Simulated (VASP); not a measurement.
# MgS: electric field gradients with LDA

MgS:

```
Mg S
1.0
     0.00000    2.60165    2.52360
     2.60165    0.00000    2.52360
     2.60165    2.60165    0.00000
Mg S
1 1
Cartesian
  0.0000 0.0000 0.0000
  2.6016 2.6016 2.5236
```

This cell differs from its parent crystal: zz strain of -3 %.

- Program: VASP 6.6.1
- Task: electric field gradients
- Functional: LDA
- Potentials or basis: VASP PAW LDA potentials, release 64 (Mg, S)
- Cutoff: 520 eV
- k mesh: 8 × 8 × 8
- Occupations: fermi-dirac, width 0.01 eV
- Spin: no spin polarisation
- Dipole correction: no
- Further INCAR settings: ALGO = Normal; EDIFF = 1e-08; NBANDS = 11

* Pressure: -1.4 GPa
* Band gap on the k mesh: 2.48 eV (least direct gap 3.69 eV)
* Largest electric field gradient by atom: Mg -5.5; S -3.0 V/Å²

Stress tensor (GPa, compression positive):
```
-2.64  0.00  0.00
 0.00 -2.64  0.00
 0.00  0.00  0.97
```

Levels at points of the mesh, in eV from the valence-band top:
```csv
k point,band 1,band 2,band 3,band 4,band 5,band 6,band 7,band 8
"(0.00, 0.00, 0.00)",-12.87,-0.14,0.00,0.00,3.69,7.67,7.67,7.99
"(0.50, 0.00, 0.00)",-11.45,-5.12,-0.72,-0.63,4.36,6.57,6.93,10.13
"(0.50, 0.50, 0.00)",-10.97,-4.43,-1.92,-1.92,2.48,4.04,12.25,12.85
"(0.50, 0.00, 0.50)",-11.09,-4.48,-1.91,-1.64,2.64,4.15,11.94,12.75
```

Electric field gradients, principal values (V/Å²):
```csv
atom,least,middle,greatest (by size)
1 Mg,2.773,2.773,-5.545
2 S,1.511,1.512,-3.023
```

Run time: 18 s on 1 thread of Intel Xeon 8481C, on a shared host, peak memory 0.15 GiB.

Caveat: the cell differs from its parent crystal (zz strain of -3 %); without QUAD_EFG the Cq values of the log hold for a quadrupole moment of 1 mb, not for the nuclei. A k mesh can miss the band edges.
